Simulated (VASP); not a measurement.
Wanted: the native input for a VASP 6.6.1 run.

- Task: single point
- Functional: PBEsol
- Potentials or basis: VASP PAW PBE potentials, release 64 (Te, Mg)
- Cutoff: 600 eV
- k mesh: 7 × 7 × 7
- Occupations: fermi-dirac, width 0.05 eV
- Spin: no spin polarisation
- Dipole correction: no
- Further INCAR settings: ALGO = Normal; EDIFF = 1e-06; NBANDS = 11

The structure of MgTe lies in POSCAR:

```
MgTe
1.0
    0.0000000000      3.2194777045      3.2194777045
    3.2194777045      0.0000000000      3.2194777045
    3.2194777045      3.2194777045      0.0000000000
Te Mg
1 1
Direct
    0.2500000000      0.2500000000      0.2500000000
    0.0000000000      0.0000000000      0.0000000000
```

The input as run:

INCAR

```
ALGO = Normal
EDIFF = 1E-6
ENCUT = 600
GGA = PS
GGA_COMPAT = F
ISIF = 2
ISMEAR = -1
LASPH = T
LCHARG = F
LREAL = F
LWAVE = F
NBANDS = 11
NELM = 120
PREC = Accurate
SIGMA = 0.05
```

KPOINTS

```
k-points
0
Gamma
  7 7 7
```

Potentials or basis: VASP PAW PBE potentials, release 64 (Te, Mg).

Run with:

```sh
$ cat potpaw_PBE.64/Te/POTCAR potpaw_PBE.64/Mg/POTCAR > POTCAR
$ mpirun -np 1 vasp_std > vasp.out
```

It gave:

* Pressure: 0.0 GPa
* Band gap on the k mesh: 2.35 eV, direct

Caveat: the PAW data sets were made with another functional, which shifts forces and pressure a little; spin-orbit coupling is left out, which moves the levels of the heavy elements.

It took 27 s on 1 thread of Intel Xeon 8259CL (shared host), peak memory 0.21 GiB.
